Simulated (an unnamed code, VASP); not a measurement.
One calculation of FePt, two programs

```
CELL_PARAMETERS angstrom
1.50795 -2.13256 0.00000
1.50795 2.13256 0.00000
0.00000 0.00000 4.26512
ATOMIC_POSITIONS crystal
Fe 0.50000 0.50000 0.50000
Pt 0.00000 0.00000 0.00000
```

Alike in both runs: task single point; functional PBE; k mesh 8 × 8 × 4; occupations gaussian, width 0.1 eV; collinear spin.

|  | VASP | unnamed code |
| --- | --- | --- |
| version | VASP 6.6.1 | unnamed code |
| potentials or method | VASP PAW PBE potentials, release 64 (Fe, Pt) | scalar-relativistic, plane waves, PAW |
| plane-wave cutoff (eV) | 600 | 420 |
| valence electrons in the cell | 18 | 34 |

```tsv
	VASP	unnamed code	unnamed code less VASP
gap on the k mesh at the Fermi level (eV)	none	none	-
pressure (GPa)	10.5	10.9	+0.44
traceless stress, the component that is largest in VASP (GPa)	-9.58	-9.78	-0.195
net moment per atom (μB)	1.63	1.63	+0.004
size of the moment on the site where the two differ most (μB)	0.29	0.32	+0.031
```

Site moments also hang on the region over which each program counts them. A gap of «none» marks a metal or a gap that the smearing closes. VASP's potentials hold 18 valence electrons a cell and the unnamed code's 34, so a difference there can come from the potentials and not from the codes.

The k mesh is coarse, so the values compare programs but aren't converged. Spin-orbit coupling is off throughout.

Time and hardware:

- unnamed code: 16 s of wall time on 1 thread of an Intel Xeon at 2.5 GHz (Skylake/Cascade Lake), started by `dft run input.yaml --threads 1 --pin off --max-ram 2560MiB --backend cpu --events-out ev --progress --plain --runs-dir out`.

Each run was timed once on a host shared with other jobs, which can slow it. A run may also have computed things that aren't shown. The unnamed code was a development build.
